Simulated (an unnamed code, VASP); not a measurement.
**BaTiO3 in VASP and in the unnamed code**

```
Ba Ti O
1.0
     3.90442    0.00000    0.00000
     0.00000    2.78031    2.84580
     0.00000   -2.78031    2.84580
Ba Ti O
1 1 3
Direct
  0.00000 0.00000 0.00000
  0.50000 0.50790 0.50790
  0.00000 0.49210 0.49210
  0.50000 0.50251 0.99371
  0.50000 0.99371 0.50251
```

Change from the starting cell: equal xx and yy strain of -2 %.

Alike in both runs: task single point; functional PBE; k mesh 8 × 8 × 8; occupations fermi-dirac, width 0.05 eV; no spin polarisation.

```csv
,VASP,unnamed code
version,VASP 6.6.1,unnamed code
potentials or method,"VASP PAW PBE potentials, release 64 (Ba_sv, Ti_sv, O), cutoff 520 eV","all-electron LAPW, scalar-relativistic"
```

|  | VASP | unnamed code | unnamed code less VASP |
| --- | --- | --- | --- |
| gap on the k mesh at the Fermi level (eV) | 1.81 | 1.87 | +0.059 |
| pressure (GPa) | 11.6 | 9.6 | -2.07 |
| traceless stress, the component that is largest in VASP (GPa) | -4.28 | -4.15 | +0.122 |
| rms of the force components (eV/Å) | 0.069 | 0.070 | +0.0012 |

Atom by atom the forces differ by 0.010 eV/Å (rms over components). The unnamed code ran all-electron here, and VASP with PAW potentials.

Spin-orbit coupling is off throughout.

Time and hardware:

- unnamed code: 190 s of wall time on 2 threads of an Arm Neoverse V1, started by `dft run input.yaml --threads 2 --pin off --max-ram 6144MiB --backend cpu --events-out ev --progress --plain --runs-dir out`.

Each run was timed once on a host shared with other jobs, which can slow it. A run may also have computed things that aren't shown. The unnamed code was a development build.
